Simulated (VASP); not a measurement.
# Zn (Fd-3m) in VASP: a series of runs

Runs on Zn. Level: r2SCAN. Tasks: single point.

All numbers are computed with VASP 6.6.1; they aren't measurements. Logs are shortened: lines on timing, memory, paths and dates and some standing lists are left out, and cuts for length are marked.

**1. The cell of the first run**

The structure is cubic, space group Fd-3m (No. 227). Conventional cell: a = 5.687 Å, b = 5.687 Å, c = 5.687 Å, α = 90.00°, β = 90.00°, γ = 90.00°. Within 3.3 Å of Zn (site symmetry -43m) lie 4 Zn at 2.46 Å.

This isn't the form of Zn at room conditions, which is hcp.

**2. Single point, r2SCAN**

Contents of POSCAR:

```
Zn
1.0
    0.0000000000      2.8433823290      2.8433823290
    2.8433823290      0.0000000000      2.8433823290
    2.8433823290      2.8433823290      0.0000000000
Zn
2
Direct
    0.1250000000      0.1250000000      0.1250000000
    0.8750000000      0.8750000000      0.8750000000
```

Contents of INCAR.step1:

```
SYSTEM = Zn
  PREC = Accurate
  ENCUT = 520
  ISMEAR = -1
  SIGMA = 0.1
  LREAL = .False.
  LASPH = .True.
  NELM = 100
  NBANDS = 19
  GGA = PE
  ALGO = Normal
  EDIFF = 1E-4
  LWAVE = .True.
  LCHARG = .False.
```

Contents of INCAR.step2:

```
SYSTEM = Zn
  PREC = Accurate
  ENCUT = 520
  EDIFF = 1E-6
  ISMEAR = -1
  SIGMA = 0.1
  LREAL = .False.
  LASPH = .True.
  NELM = 100
  ALGO = Normal
  ISIF = 2
  LWAVE = .False.
  LCHARG = .False.
  METAGGA = R2SCAN
  LMIXTAU = .True.
  NBANDS = 19
  ISTART = 1
```

Contents of KPOINTS:

```
regular mesh
0
Gamma
  16 16 16
  0 0 0
```

Potentials or basis: VASP PAW PBE potentials, release 64 (Zn).

Command:

```bash
$ cat potpaw_PBE.64/Zn/POTCAR > POTCAR
$ cp INCAR.step1 INCAR
$ mpirun -np 1 vasp_std > vasp.out
$ cp INCAR.step2 INCAR
$ mpirun -np 1 vasp_std > vasp.out
```

OUTCAR:

```text
SYSTEM = Zn
   PREC = Accurate
   ENCUT = 520
   EDIFF = 1E-6
   ISMEAR = -1
   LREAL = .False.
   LASPH = .True.
   NELM = 100
   ISIF = 2
   METAGGA = R2SCAN
   ISTART = 1

 ion  position               nearest neighbor table
   1  0.125  0.125  0.125-   2 2.46   2 2.46   2 2.46   2 2.46
   2  0.875  0.875  0.875-   1 2.46   1 2.46   1 2.46   1 2.46

  LATTYP: Found a face centered cubic cell.
 ALAT       =     5.6867646580

  Lattice vectors:

 A1 = (   0.0000000000,   2.8433823290,   2.8433823290)
 A2 = (   2.8433823290,   0.0000000000,   2.8433823290)
 A3 = (   2.8433823290,   2.8433823290,   0.0000000000)

Analysis of symmetry for initial positions (statically):
=====================================================================
 Subroutine PRICEL returns:
 Original cell was already a primitive cell.

 Routine SETGRP: Setting up the symmetry group for a
 face centered cubic supercell.

 Subroutine GETGRP returns: Found 48 space group operations
 (whereof 12 operations were pure point group operations)
 out of a pool of 48 trial point group operations.

The static configuration has the point symmetry D_3d.
 The point group associated with its full space group is O_h .

Analysis of symmetry for dynamics (positions and initial velocities):
=====================================================================
 Subroutine PRICEL returns:
 Original cell was already a primitive cell.

 Routine SETGRP: Setting up the symmetry group for a
 face centered cubic supercell.

 Subroutine GETGRP returns: Found 48 space group operations
 (whereof 12 operations were pure point group operations)
 out of a pool of 48 trial point group operations.

The dynamic configuration has the point symmetry D_3d.
 The point group associated with its full space group is O_h .

 Subroutine INISYM returns: Found 48 space group operations
 (whereof 12 operations are pure point group operations),
 and found     1 'primitive' translations

----------------------------------------------------------------------------------------

                                     Primitive cell

  volume of cell :      45.9765

  direct lattice vectors                    reciprocal lattice vectors
     0.000000000  2.843382329  2.843382329    -0.175846911  0.175846911  0.175846911
     2.843382329  0.000000000  2.843382329     0.175846911 -0.175846911  0.175846911
     2.843382329  2.843382329  0.000000000     0.175846911  0.175846911 -0.175846911

  length of vectors
     4.021149853  4.021149853  4.021149853     0.304575785  0.304575785  0.304575785

  position of ions in fractional coordinates (direct lattice)
     0.125000000  0.125000000  0.125000000
     0.875000000  0.875000000  0.875000000

  ion indices of the primitive-cell ions
   primitive index   ion index
                 1           1
                 2           2

----------------------------------------------------------------------------------------

 KPOINTS: regular mesh

Automatic generation of k-mesh.
 Grid dimensions read from file:
 generate k-points for:   16   16   16

 Generating k-lattice:

  Cartesian coordinates                     Fractional coordinates (reciprocal lattice)
    -0.010990432  0.010990432  0.010990432     0.062500000  0.000000000  0.000000000
     0.010990432 -0.010990432  0.010990432     0.000000000  0.062500000  0.000000000
     0.010990432  0.010990432 -0.010990432     0.000000000  0.000000000  0.062500000

  Length of vectors
     0.019035987  0.019035987  0.019035987

  Shift w.r.t. Gamma in fractional coordinates (k-lattice)
     0.000000000  0.000000000  0.000000000

 Subroutine IBZKPT returns following result:
 ===========================================

 Found    145 irreducible k-points:

 Following reciprocal coordinates:
            Coordinates               Weight
  0.000000  0.000000  0.000000      1.000000
  0.062500  0.000000  0.000000      8.000000
  0.125000  0.000000  0.000000      8.000000
  0.187500  0.000000  0.000000      8.000000
  0.250000  0.000000  0.000000      8.000000
  0.312500  0.000000  0.000000      8.000000
[... 16 lines left out ...]
 -0.125000  0.062500  0.000000     24.000000
 -0.062500  0.062500  0.000000     12.000000
 [... further k-points ...]
   k-points           NKPTS =    145   k-points in BZ     NKDIM =    145   number of bands    NBANDS=     19
   number of dos      NEDOS =    301   number of ions     NIONS =      2
   total plane-waves  NPLWV =  27000
   dimension x,y,z NGX =    30 NGY =   30 NGZ =   30
   dimension x,y,z NGXF=    60 NGYF=   60 NGZF=   60
   ions per type =               2
   NGX,Y,Z   is equivalent  to a cutoff of  12.40, 12.40, 12.40 a.u.
   NGXF,Y,Z  is equivalent  to a cutoff of  24.81, 24.81, 24.81 a.u.
 SYSTEM =  Zn
   PREC   = accura    normal or accurate (medium, high low for compatibility)
   ISTART =      1    job   : 0-new  1-cont  2-samecut
   ICHARG =      0    charge: 1-file 2-atom 10-const
   ISPIN  =      1    spin polarized calculation?
   LNONCOLLINEAR =      F non collinear calculations
   LSORBIT =      F    spin-orbit coupling
   LASPH  =      T    aspherical Exc in radial PAW
   ENCUT  =  520.0 eV  38.22 Ry    6.18 a.u.   7.48  7.48  7.48*2*pi/ulx,y,z
   NELM   =    100;   NELMIN=  2; NELMDL=  0     # of ELM steps
   EDIFF  = 0.1E-05   stopping-criterion for ELM
   LREAL  =      F    real-space projection
   EDIFFG = 0.1E-04   stopping-criterion for IOM
   NSW    =      0    number of steps for IOM
   IBRION =     -1    ionic relax: 0-MD 1-quasi-New 2-CG
   NFREE  =      0    steps in history (QN), initial steepest desc. (CG)
   ISIF   =      2    stress and relaxation
   ISYM   =      2    0-nonsym 1-usesym 2-fastsym
   POTIM  = 0.5000    time-step for ionic-motion
   TEBEG  =    0.0;   TEEND  =   0.0 temperature during run
   PSTRESS=    0.0 pullay stress
   NELECT =      24.0000    total number of electrons
   NUPDOWN=      -1.0000    fix difference up-down
   EMIN   =  10.00;   EMAX   =-10.00  energy-range for DOS
   EFERMI =   0.00;   METHOD = LEGACY
   ISMEAR =    -1;   SIGMA  =   0.10  broadening in eV -4-tet -1-fermi 0-gaus
   EFERMI_NEDOS =   21; number of points for ismear=-14 and -15
   IALGO  =     38    algorithm
   IMIX   =      4    mixing-type and parameters
     AMIX     =   0.40;   BMIX     =  1.00
     AMIX_MAG =   1.60;   BMIX_MAG =  1.00
  volume/ion in A,a.u.               =      22.99       155.13
  Fermi-wavevector in a.u.,A,eV,Ry     =   1.318156  2.490953 23.640585  1.737534
  Thomas-Fermi vector in A             =   2.448145
   LORBIT       =      0    0 simple, 1 ext, 2 COOP (PROOUT), +10 PAW based schemes
   METAGGA = R2SCAN    functional components
   LHFCALC =     F    Hartree Fock is set to
   AEXX    =    0.0000 exact exchange contribution
   IVDW    =     0    specifies the selected vdW correction
   LEPSILON=     F    determine dielectric tensor
   LRPA    =     F    only Hartree local field effects (RPA)
 non-spin polarized calculation
  energy-cutoff  :      520.00
  volume of cell :       45.98
 maximum number of plane-waves:      1259
 NGX is ok and might be reduce to    30

 number of electron      23.9999987 magnetization

 Free energy of the ion-electron system (eV)
  ---------------------------------------------------
  ext. energy  EPLUGINS =         0.00000000
  ---------------------------------------------------
  free energy    TOTEN  =       -16.68517685 eV

  energy without entropy =      -16.65773571  energy(sigma->0) =      -16.67145628

 E-fermi :   0.4183     XC(G=0):  -9.9653

 val. band max:        0.3941001375   @ k =  -0.4375   0.3750   0.1875
 cond. band min:       0.4235858435   @ k =  -0.3750   0.2500   0.0000
 fundamental gap:      0.0294857061
 Fermi energy:         0.4183420648

 k-point     1 :       0.0000    0.0000    0.0000
  band No.  band energies     occupation
      1      -7.7611      2.00000
      2      -7.5568      2.00000
      3      -7.5568      2.00000
      4      -7.5568      2.00000
      5      -7.5102      2.00000
      6      -7.5102      2.00000
[... 11 lines left out ...]
     18       8.8561      0.00000
     19      10.5118      0.00000

 k-point     2 :       0.0625    0.0000    0.0000
  band No.  band energies     occupation
      1      -7.7145      2.00000
      2      -7.5726      2.00000
      3      -7.5726      2.00000
      4      -7.5555      2.00000
      5      -7.4895      2.00000
      6      -7.4895      2.00000
[... 11 lines left out ...]
     18       9.2971      0.00000
     19      10.8790      0.00000

 k-point     3 :       0.1250    0.0000    0.0000
  band No.  band energies     occupation
      1      -7.5956      2.00000
      2      -7.5936      2.00000
      3      -7.5936      2.00000
      4      -7.5408      2.00000
      5      -7.4552      2.00000
      6      -7.4552      2.00000
[... 11 lines left out ...]
     18      10.2047      0.00000
     19      11.6984      0.00000

 k-point     4 :       0.1875    0.0000    0.0000
  band No.  band energies     occupation
      1      -7.6073      2.00000
      2      -7.6073      2.00000
      3      -7.5594      2.00000
      4      -7.4238      2.00000
      5      -7.4238      2.00000
      6      -7.4035      2.00000
[... 11 lines left out ...]
     18      11.0118      0.00000
     19      11.8835      0.00000

 k-point     5 :       0.2500    0.0000    0.0000
  band No.  band energies     occupation
      1      -7.6121      2.00000
      2      -7.6121      2.00000
      3      -7.5522      2.00000
      4      -7.4022      2.00000
      5      -7.4022      2.00000
      6      -7.2872      2.00000
[... 11 lines left out ...]
     18      11.0732      0.00000
     19      12.3420      0.00000

 k-point     6 :       0.3125    0.0000    0.0000
  band No.  band energies     occupation
      1      -7.6089      2.00000
      2      -7.6089      2.00000
      3      -7.5443      2.00000
      4      -7.3937      2.00000
      5      -7.3937      2.00000
      6      -7.2503      2.00000
[... 11 lines left out ...]
     18      10.6823      0.00000
     19      13.1259      0.00000

 k-point     7 :       0.3750    0.0000    0.0000
  band No.  band energies     occupation
      1      -7.6004      2.00000
      2      -7.6003      2.00000
      3      -7.5354      2.00000
      4      -7.3964      2.00000
      5      -7.3964      2.00000
      6      -7.2518      2.00000
[... 11 lines left out ...]
     18      10.3436      0.00000
     19      14.1194      0.00000

 k-point     8 :       0.4375    0.0000    0.0000
  band No.  band energies     occupation
      1      -7.5912      2.00000
      2      -7.5912      2.00000
      3      -7.5278      2.00000
      4      -7.4036      2.00000
      5      -7.4036      2.00000
      6      -7.2621      2.00000
[... 256 lines left out ...]
 k-point    20 :      -0.3125    0.0625    0.0000
  band No.  band energies     occupation
      1      -7.6269      2.00000
      2      -7.5972      2.00000
      3      -7.5341      2.00000
      4      -7.4084      2.00000
      5      -7.3629      2.00000
      6      -7.2447      2.00000
[... 11 lines left out ...]
     18      11.0106      0.00000
     19      12.7620      0.00000

 k-point    21 :      -0.2500    0.0625    0.0000
  band No.  band energies     occupation
      1      -7.6333      2.00000
      2      -7.5951      2.00000
      3      -7.5476      2.00000
      4      -7.4132      2.00000
      5      -7.3685      2.00000
      6      -7.2600      2.00000
[... 11 lines left out ...]
     18      11.0150      0.00000
     19      11.9846      0.00000

 k-point    22 :      -0.1875    0.0625    0.0000
  band No.  band energies     occupation
      1      -7.6311      2.00000
      2      -7.5898      2.00000
      3      -7.5577      2.00000
      4      -7.4282      2.00000
      5      -7.3890      2.00000
      6      -7.3362      2.00000
[... 11 lines left out ...]
     18      10.7288      0.00000
     19      11.6422      0.00000

 k-point    23 :      -0.1250    0.0625    0.0000
  band No.  band energies     occupation
      1      -7.6193      2.00000
      2      -7.5804      2.00000
      3      -7.5668      2.00000
      4      -7.4828      2.00000
      5      -7.4525      2.00000
      6      -7.4207      2.00000
[... 11 lines left out ...]
     18      10.4728      0.00000
     19      11.8028      0.00000

 k-point    24 :      -0.0625    0.0625    0.0000
  band No.  band energies     occupation
      1      -7.6415      2.00000
      2      -7.5985      2.00000
      3      -7.5691      2.00000
      4      -7.5565      2.00000
      5      -7.4790      2.00000
      6      -7.4570      2.00000
[... 11 lines left out ...]
     18       9.8848      0.00000
     19      11.4027      0.00000

 [... further k-points ...]
[... 5 lines left out ...]
  --------------------------------------------------------------------------------------
  -------------------------------------------------------------------------------------
  Total        0.0820125      0.0820125      0.0820125      0.0000000     -0.0000000      0.0000000
  in kB        2.8579506      2.8579506      2.8579506      0.0000000     -0.0000000      0.0000000
  external PRESSURE =       2.8579506 kB  Pullay stress =       0.0000000 kB

 VOLUME and BASIS-vectors are now :
 -----------------------------------------------------------------------------
  energy-cutoff  :      520.00
  volume of cell :       45.98
      direct lattice vectors                 reciprocal lattice vectors
     0.000000000  2.843382329  2.843382329    -0.175846911  0.175846911  0.175846911
     2.843382329  0.000000000  2.843382329     0.175846911 -0.175846911  0.175846911
     2.843382329  2.843382329  0.000000000     0.175846911  0.175846911 -0.175846911

 POSITION                                       TOTAL-FORCE (eV/Angst)
 -----------------------------------------------------------------------------------
      0.71085      0.71085      0.71085         0.000000      0.000000      0.000000
      4.97592      4.97592      4.97592        -0.000000     -0.000000     -0.000000
 -----------------------------------------------------------------------------------
    total drift:                               -0.000000      0.000000      0.000000

  FREE ENERGIE OF THE ION-ELECTRON SYSTEM (eV)
  ---------------------------------------------------
  free  energy   TOTEN  =       -16.6851768480 eV

  energy  without entropy=      -16.6577357102  energy(sigma->0) =      -16.67145628
```

Wall time 6.5 min (1 thread of Intel Xeon 8481C, shared host); peak memory 0.24 GiB.

Results:

| Item | Value |
| --- | --- |
| Free energy | -16.6852 eV |
| Pressure | 0.3 GPa |
| Band gap on the k mesh | zero (bands 12 and 13 overlap by 6.49 eV) |

Caveat: the PAW data sets were made with another functional, which shifts forces and pressure a little.

**3. Single point, r2SCAN, non-collinear spin, zero start, spin-orbit coupling**

POSCAR is that of step 2.

Contents of INCAR.step1:

```
ALGO = Normal
EDIFF = 1E-4
ENCUT = 520
GGA = PE
GGA_COMPAT = F
ISMEAR = -1
LASPH = T
LCHARG = F
LREAL = F
LSORBIT = T
LWAVE = T
MAGMOM = 0 0 0 0 0 0
NBANDS = 36
NELM = 150
PREC = Accurate
SIGMA = 0.1
```

Contents of INCAR.step2:

```
ALGO = Normal
EDIFF = 1E-6
ENCUT = 520
GGA_COMPAT = F
ISIF = 2
ISMEAR = -1
ISTART = 1
LASPH = T
LCHARG = F
LMIXTAU = T
LORBIT = 11
LORBMOM = T
LREAL = F
LSORBIT = T
LWAVE = F
MAGMOM = 0 0 0 0 0 0
METAGGA = R2SCAN
NBANDS = 36
NELM = 150
PREC = Accurate
SIGMA = 0.1
```

Contents of KPOINTS:

```
k-points
0
Gamma
  10 10 10
```

Potentials or basis: VASP PAW PBE potentials, release 64 (Zn).

Command:

```bash
$ cat potpaw_PBE.64/Zn/POTCAR > POTCAR
$ cp INCAR.step1 INCAR
$ mpirun -np 1 vasp_ncl > vasp.out
$ cp INCAR.step2 INCAR
$ mpirun -np 1 vasp_ncl > vasp.out
```

It took 11 min on 1 thread of Intel Xeon 8481C, shared host; peak memory 0.38 GiB.

Results (log left out):

```yaml
Free_energy: -16.6890 eV
Pressure: 0.2 GPa
Net_moment: 0.00 μB per cell
Valence_electrons_inside_the_program's_atomic_spheres: Zn 10.78
```

Moments on the atoms (μB; x, y, z):
```
Zn  0.00 0.00 0.00
Zn  0.00 0.00 0.00
```

Caveat: the PAW data sets were made with another functional, which shifts forces and pressure a little.

The gap in the log of VASP goes by the Fermi energy; the results here count the filled bands.